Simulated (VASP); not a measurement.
# ZnIn30O48 (a cell with a defect) in VASP: single point with r2SCAN

Aim: the single point of ZnIn30O48 (a cell with a defect) with r2SCAN.

Everything below comes from runs of VASP 6.6.1. Logs are shortened: lines on timing, memory, paths and dates and some standing lists are left out, and cuts for length are marked.

## (1) The cell of the first run

The cell holds a defect, 79 atoms: a = 10.289 Å, b = 10.289 Å, c = 10.289 Å, α = 90.00°, β = 90.00°, γ = 90.00°.

## (2) Single point, r2SCAN

File POSCAR:

```
ZnIn30O48
1.0
   10.2885650300      0.0000000000      0.0000000000
    0.0000000000     10.2885650300      0.0000000000
    0.0000000000      0.0000000000     10.2885650300
In Zn O
30 1 48
Direct
    0.0075941800      0.7445851600      0.5322163400
    0.4984282400      0.2490822800      0.0370706000
    0.0033501700      0.2524596200      0.4638306100
    0.4977108400      0.7483504700      0.9656738800
    0.7509262100      0.2506971700      0.7498758400
    0.2522249000      0.2502926600      0.7481504400
    0.7508896100      0.7486236900      0.2522728000
    0.0439564600      0.5058877300      0.2601151000
    0.5346181800     -0.0036830400      0.7481148600
    0.4609155500     -0.0057133600      0.2495626000
    0.9670379600      0.5022769200      0.7509115800
    0.0060772200      0.7464069400      0.0393010600
    0.4969168700      0.2523167300      0.5357208800
    0.0022067400      0.2485672700      0.9649023200
    0.4893639400      0.7458342900      0.4623842600
    0.2505738500      0.0323534900      0.4988458600
    0.7511852300      0.5362084300      0.0013362500
    0.0371965300     -0.0034391700      0.7502978200
    0.5302928900      0.5046072300      0.2504987900
    0.2524793300      0.7454001100      0.7447262700
    0.7496427100      0.2516000800      0.2507896300
    0.2482076000      0.2510699300      0.2530614900
    0.7495880400      0.7486131400      0.7480475100
    0.4613757500      0.5018230100      0.7426411000
    0.9673631400     -0.0044612700      0.2507796900
    0.2496482400      0.4646367700      0.0016698200
    0.7494270800      0.9653692400      0.4993322500
    0.2499149500      0.9605055400      0.0033831300
    0.7503224800      0.4648886700      0.4994071900
    0.7495434200      0.0337565100      0.0011127300
    0.2469522300      0.7425868000      0.2614199800
    0.3906371600      0.1551069000      0.3826902000
    0.8876258000      0.6569778000      0.8860119800
    0.1494426800      0.3747022400      0.3843578100
    0.6559943800      0.8828674500      0.8886482700
    0.3453048300      0.6146473400      0.8916746500
    0.8449859300      0.1191485800      0.3895635500
    0.1100531400      0.1538298500      0.6175126400
    0.6144521700      0.6566893500      0.1149114200
    0.3424623100      0.1178312800      0.1119558100
    0.8420225400      0.6157645300      0.6104157200
    0.4096524900      0.6695513000      0.6332432200
    0.8887480500      0.1544429800      0.1170398500
    0.1168713300      0.1036737400      0.3460357900
    0.6173149700      0.6087146600      0.8457175900
    0.3913888000      0.6281486500      0.3246482700
    0.8837067900      0.1096013700      0.8451697500
    0.3827883900      0.8890097300      0.8444067100
    0.8793480400      0.3920601600      0.3445666000
    0.3924030500      0.8478410700      0.1134602500
    0.8921548700      0.3439631200      0.6182230600
    0.1169795600      0.3871230000      0.8439241300
    0.6163667300      0.8896576900      0.3437200000
    0.1172044500      0.8893520800      0.1538054400
    0.6226048400      0.3913849900      0.6560469800
    0.0934676600      0.6741814500      0.3649174700
    0.6109115700      0.1544650700      0.8832412800
    0.1113321200      0.8443205300      0.8836932200
    0.6081852100      0.3448184200      0.3826350400
    0.3423930500      0.8849057800      0.3889671900
    0.8456063700      0.3826804000      0.8906686200
    0.3521808400      0.3743601200      0.6180992400
    0.8438524600      0.8822258100      0.1108200200
    0.1559670100      0.6139880200      0.1082756300
    0.6555116800      0.1191392300      0.6103605600
    0.1059393800      0.6234697900      0.6706434400
    0.6160484100      0.1101196700      0.1558514400
    0.3898829800      0.3434643000      0.8874849700
    0.8851432200      0.8485052700      0.3856093000
    0.1566368700      0.8844488300      0.6107374400
    0.6543236600      0.3834979800      0.1106561200
    0.1572363600      0.1154098400      0.8888565500
    0.6579021300      0.6163429000      0.3903693500
    0.3831319000      0.1030088500      0.6546267100
    0.8833001000      0.6084567800      0.1563598600
    0.3832262200      0.3874814500      0.1566015200
    0.8844916500      0.8890031600      0.6556621600
    0.1104570600      0.3418512400      0.1141432100
    0.6140866100      0.8475824800      0.6139624900
```

File INCAR.step1:

```
SYSTEM = ZnIn30O48
ALGO = Normal
EDIFF = 1E-5
ENCUT = 580
GGA = PE
GGA_COMPAT = .False.
ISMEAR = -1
LASPH = .True.
LCHARG = .False.
LREAL = Auto
LWAVE = .True.
NBANDS = 390
NELECT = 694.0
NELM = 120
PREC = Accurate
SIGMA = 0.01
```

File INCAR.step2:

```
SYSTEM = ZnIn30O48
ALGO = Normal
EDIFF = 1E-6
ENCUT = 580
GGA_COMPAT = .False.
ISIF = 2
ISMEAR = -1
ISTART = 1
LASPH = .True.
LCHARG = .True.
LELF = .True.
LMIXTAU = .True.
LREAL = Auto
LVHAR = .True.
LWAVE = .False.
METAGGA = R2SCAN
NBANDS = 390
NELECT = 694.0
NELM = 120
PREC = Accurate
SIGMA = 0.01
```

File KPOINTS:

```
k-points
0
Gamma
  1 1 1
  0 0 0
```

Potentials or basis: VASP PAW PBE potentials, release 64 (In_d, Zn, O).

Launch:

```bash
$ cat potpaw_PBE.64/In_d/POTCAR potpaw_PBE.64/Zn/POTCAR potpaw_PBE.64/O/POTCAR > POTCAR
$ cp INCAR.step1 INCAR
$ mpirun -np 1 vasp_gam > vasp.out
$ cp INCAR.step2 INCAR
$ mpirun -np 1 vasp_gam > vasp.out
```

OUTCAR:

```text
SYSTEM = ZnIn30O48
   EDIFF = 1E-6
   ENCUT = 580
   ISIF = 2
   ISMEAR = -1
   ISTART = 1
   LASPH = .True.
   LREAL = Auto
   METAGGA = R2SCAN
   NELECT = 694.0
   NELM = 120
   PREC = Accurate

 ion  position               nearest neighbor table
   1  0.008  0.745  0.532-  56 2.07  66 2.15  69 2.24  70 2.25  41 2.30  77 2.33  20 3.34  11 3.38
                            18 3.44  23 3.46  27 3.51   8 3.74  16 3.89  25 3.90   7 3.91  29 3.92
   2  0.498  0.249  0.037-  68 2.14  57 2.19  76 2.22  40 2.23  67 2.24  71 2.25  21 3.39  22 3.40
                            26 3.41  30 3.42  10 3.44  19 3.44   6 3.91  28 3.93   5 3.93  17 3.95
   3  0.003  0.252  0.464-  34 2.12  51 2.17  38 2.18  37 2.26  44 2.28  49 2.28  22 3.32   8 3.37
                            21 3.41  29 3.42  16 3.42  25 3.45   6 3.89   5 3.93  11 3.93  27 3.96
   4  0.498  0.748  0.966-  50 2.13  39 2.17  36 2.22  48 2.25  45 2.26  35 2.28  28 3.38  20 3.40
                             9 3.42  17 3.42  23 3.42  24 3.44  19 3.87  10 3.88  26 3.90  30 3.93
   5  0.751  0.251  0.750-  55 2.18  65 2.20  51 2.21  61 2.21  47 2.22  57 2.22  29 3.39  14 3.40
                            11 3.41  30 3.42  13 3.42   9 3.44  27 3.91  17 3.91   3 3.93   2 3.93
   6  0.252  0.250  0.748-  62 2.12  52 2.21  38 2.22  72 2.23  68 2.23  74 2.24  13 3.33  24 3.37
                            14 3.40  16 3.41  26 3.42  18 3.42   3 3.89   2 3.91   9 3.91  11 3.92
   7  0.751  0.749  0.252-  73 2.19  69 2.20  39 2.21  53 2.22  75 2.22  63 2.22  25 3.38  27 3.38
                            17 3.38  19 3.38  12 3.42  15 3.45  29 3.87   1 3.91  30 3.91  10 3.91
   8  0.044  0.506  0.260-  56 2.10  34 2.15  75 2.23  49 2.23  64 2.24  78 2.36  31 3.21  22 3.36
                             3 3.37  12 3.38  26 3.42   1 3.74   7 3.92  29 3.92  21 4.00
   9  0.535  0.996  0.748-  74 2.14  48 2.15  79 2.22  35 2.24  65 2.27  57 2.28  23 3.37  27 3.40
                             4 3.42   5 3.44  30 3.44  13 3.44  20 3.88  16 3.91   6 3.91  15 3.94
  10  0.461  0.994  0.250-  53 2.16  50 2.17  60 2.19  67 2.21  40 2.26  32 2.27  28 3.35  15 3.38
                            16 3.38  31 3.40  22 3.43   2 3.44   4 3.88   7 3.91  27 3.94  30 3.94
  11  0.967  0.502  0.751-  66 2.07  52 2.17  41 2.26  51 2.26  33 2.27  61 2.27  23 3.38   1 3.38
                             5 3.41  17 3.42  14 3.43  29 3.44  20 3.86  26 3.91  12 3.91   6 3.92
  12  0.006  0.746  0.039-  64 2.18  58 2.18  33 2.20  54 2.20  75 2.25  63 2.30  28 3.36  31 3.37
                             8 3.38  25 3.39   7 3.42  17 3.42  26 3.85  11 3.91  18 3.95  20 3.95
  13  0.497  0.252  0.536-  62 2.12  32 2.16  59 2.17  65 2.26  74 2.29  55 2.29   6 3.33  24 3.35
                             5 3.42  16 3.42  29 3.42   9 3.44  22 3.87  21 3.92  19 3.93  27 3.95
  14  0.002  0.249  0.965-  78 2.13  43 2.18  52 2.23  72 2.24  47 2.25  61 2.25  26 3.40   5 3.40
                             6 3.40  18 3.42  30 3.43  11 3.43  22 3.90  21 3.92  28 3.93  25 3.94
  15  0.489  0.746  0.462-  42 2.09  46 2.12  60 2.21  79 2.27  73 2.31  53 2.32  31 3.24  19 3.33
                            10 3.38   7 3.45  27 3.52  20 3.79  24 3.83  16 3.86   9 3.94  29 3.96
  16  0.251  0.032  0.499-  60 2.11  70 2.14  44 2.21  74 2.23  32 2.26  38 2.27  10 3.38  22 3.39
                             6 3.41  18 3.41  13 3.42   3 3.42  15 3.86  20 3.89   1 3.89  25 3.89
  17  0.751  0.536  0.001-  71 2.17  61 2.18  39 2.21  33 2.22  75 2.22  45 2.24   7 3.38  23 3.40
[... 63 lines left out ...]
  66  0.106  0.623  0.671-  11 2.07  20 2.10   1 2.15
  67  0.616  0.110  0.156-  10 2.21  21 2.23   2 2.24  30 2.24
  68  0.390  0.343  0.887-   2 2.14   6 2.23  26 2.24  24 2.33
  69  0.885  0.849  0.386-  27 2.18   7 2.20  25 2.22   1 2.24
[... 302 lines left out ...]
   LHFCALC =     F    Hartree Fock is set to
   AEXX    =    0.0000 exact exchange contribution
   IVDW    =     0    specifies the selected vdW correction
   LEPSILON=     F    determine dielectric tensor
   LRPA    =     F    only Hartree local field effects (RPA)
 non-spin polarized calculation
  energy-cutoff  :      580.00
  volume of cell :     1089.09
 maximum number of plane-waves:     17253
 NGX is ok and might be reduce to    84
   NGX = 41   NGY = 41   NGZ = 41

 number of electron     694.0000043 magnetization

 Free energy of the ion-electron system (eV)
  ---------------------------------------------------
  ext. energy  EPLUGINS =         0.00000000
  ---------------------------------------------------
  free energy    TOTEN  =     -1088.78284499 eV

  energy without entropy =    -1088.78284499  energy(sigma->0) =    -1088.78284499

 E-fermi :   5.1565     XC(G=0): -11.3389

 val. band max:        4.8866402442   @ k =   0.0000   0.0000   0.0000
 cond. band min:       5.7085518230   @ k =   0.0000   0.0000   0.0000
 fundamental gap:      0.8219115788
 Fermi energy:         5.1564767334

 k-point     1 :       0.0000    0.0000    0.0000
  band No.  band energies     occupation
      1     -14.3697      2.00000
      2     -13.9971      2.00000
      3     -13.9853      2.00000
      4     -13.9520      2.00000
      5     -13.9373      2.00000
      6     -13.9082      2.00000
[... 351 lines left out ...]
    358       9.9962      0.00000
    359      10.0177      0.00000
 [bands above 359 left out]

------------------------ aborting loop because EDIFF is reached ----------------------------------------

  FORCE on cell =-STRESS in cart. coord.  units (eV):
  Direction    XX          YY          ZZ          XY          YZ          ZX
  --------------------------------------------------------------------------------------
  -------------------------------------------------------------------------------------
  Total        7.5622792      9.2499370      8.5676728     -0.0968025     -0.1243251     -1.0138659
  in kB       11.1249705     13.6077066     12.6040185     -0.1424074     -0.1828964     -1.4915117
  external PRESSURE =      12.4455652 kB  Pullay stress =       0.0000000 kB

 VOLUME and BASIS-vectors are now :
 -----------------------------------------------------------------------------
  energy-cutoff  :      580.00
  volume of cell :     1089.09
      direct lattice vectors                 reciprocal lattice vectors
    10.288565030  0.000000000  0.000000000     0.097195284  0.000000000  0.000000000
     0.000000000 10.288565030  0.000000000     0.000000000  0.097195284  0.000000000
     0.000000000  0.000000000 10.288565030     0.000000000  0.000000000  0.097195284

 POSITION                                       TOTAL-FORCE (eV/Angst)
 -----------------------------------------------------------------------------------
      0.07813      7.66071      5.47574         0.060872     -0.024254     -0.024417
      5.12811      2.56270      0.38140        -0.033847      0.026121      0.000424
      0.03447      2.59745      4.77215         0.075588      0.056699     -0.005440
      5.12073      7.69945      9.93540        -0.037476     -0.023140      0.023587
      7.72595      2.57931      7.71515        -0.009165      0.016524     -0.017304
      2.59503      2.57515      7.69739         0.007748      0.065548     -0.049899
[... 71 lines left out ...]
      1.13644      3.51716      1.17437         0.036483     -0.002878     -0.050990
      6.31807      8.72041      6.31679         0.063944      0.059901      0.013756
 -----------------------------------------------------------------------------------
    total drift:                                0.038741      0.003320     -0.007289

  FREE ENERGIE OF THE ION-ELECTRON SYSTEM (eV)
  ---------------------------------------------------
  free  energy   TOTEN  =     -1088.7828449949 eV

  energy  without entropy=    -1088.7828449949  energy(sigma->0) =    -1088.78284499
```

It took 2.2 h on 1 thread of Intel Xeon 8259CL, shared host; peak memory 1.4 GiB.

What came out:

| Property | Result |
| --- | --- |
| Free energy | -1088.7828 eV |
| Largest force | 0.318 eV/Å |

Forces in eV/Å, atoms in the order of the input:
```
In   0.061 -0.024 -0.024
In  -0.034  0.026  0.000
In   0.076  0.057 -0.005
In  -0.037 -0.023  0.024
In  -0.009  0.017 -0.017
In   0.008  0.066 -0.050
In  -0.012 -0.019  0.017
In   0.082  0.022  0.044
In  -0.036 -0.011 -0.014
In  -0.051 -0.046  0.014
In   0.060  0.021 -0.039
In   0.049 -0.026  0.025
In  -0.070  0.058 -0.010
In   0.030  0.027  0.013
In  -0.070 -0.044 -0.029
In   0.001 -0.030 -0.017
In  -0.009  0.023  0.009
In   0.027 -0.015 -0.021
In  -0.085  0.040  0.043
In  -0.015 -0.045 -0.045
In   0.001  0.016  0.013
In   0.006  0.068  0.052
In   0.001 -0.017 -0.018
In  -0.064  0.010 -0.056
In   0.047 -0.029  0.028
In   0.011  0.041  0.018
In   0.001 -0.043 -0.010
In   0.005 -0.039  0.033
In  -0.001  0.031 -0.006
In  -0.003 -0.015  0.000
Zn   0.034 -0.074  0.061
O   -0.028 -0.042  0.008
O   -0.053 -0.030  0.018
O   -0.177 -0.183 -0.191
O   -0.018  0.027 -0.043
O    0.041 -0.010 -0.017
O    0.012 -0.013 -0.035
O    0.024 -0.047  0.002
O    0.064 -0.024 -0.029
O    0.034 -0.008  0.027
O   -0.010 -0.019  0.058
O    0.022  0.030  0.048
O   -0.050 -0.028 -0.026
O   -0.026  0.024  0.020
O    0.005  0.051  0.034
O    0.180  0.090 -0.077
O    0.007  0.044  0.031
O    0.030 -0.023  0.025
O   -0.034 -0.062  0.031
O    0.027  0.095 -0.077
O   -0.069  0.006 -0.002
O   -0.034 -0.058  0.051
O    0.003 -0.021  0.017
O   -0.076  0.030 -0.078
O    0.026 -0.056 -0.022
O   -0.073  0.003 -0.008
O    0.050 -0.029  0.020
O    0.024  0.051  0.014
O    0.075  0.000  0.008
O    0.064  0.102  0.015
O    0.018  0.008 -0.043
O    0.175 -0.184  0.190
O    0.013  0.030  0.038
O   -0.086 -0.052 -0.042
O   -0.015 -0.016  0.042
O   -0.131  0.128  0.114
O   -0.001  0.046 -0.040
O   -0.035  0.002  0.046
O   -0.068  0.053 -0.002
O   -0.028  0.057  0.052
O   -0.013  0.002  0.035
O   -0.036 -0.011 -0.034
O    0.018 -0.019 -0.052
O    0.027  0.016 -0.016
O   -0.011  0.050 -0.043
O    0.030 -0.067 -0.057
O    0.003 -0.025 -0.007
O    0.036 -0.003 -0.051
O    0.064  0.060  0.014
```

Levels at points of the mesh, in eV from the Fermi level:
```
           k point  band 344  band 345  band 346  band 347  band 348  band 349  band 350  band 351
(0.00, 0.00, 0.00)     -0.62     -0.46     -0.39     -0.27      0.55      3.40      3.42      3.44
```

Caveat: the k points lie up to 0.61 Å⁻¹ apart; the cell carries a net charge on a neutralising background, which shifts energy and pressure; the cell is charged against a uniform background, so pressure and absolute levels hang on convention; the PAW data sets were made with another functional, which shifts forces and pressure a little; spin-orbit coupling is left out, which moves the levels of the heavy elements.
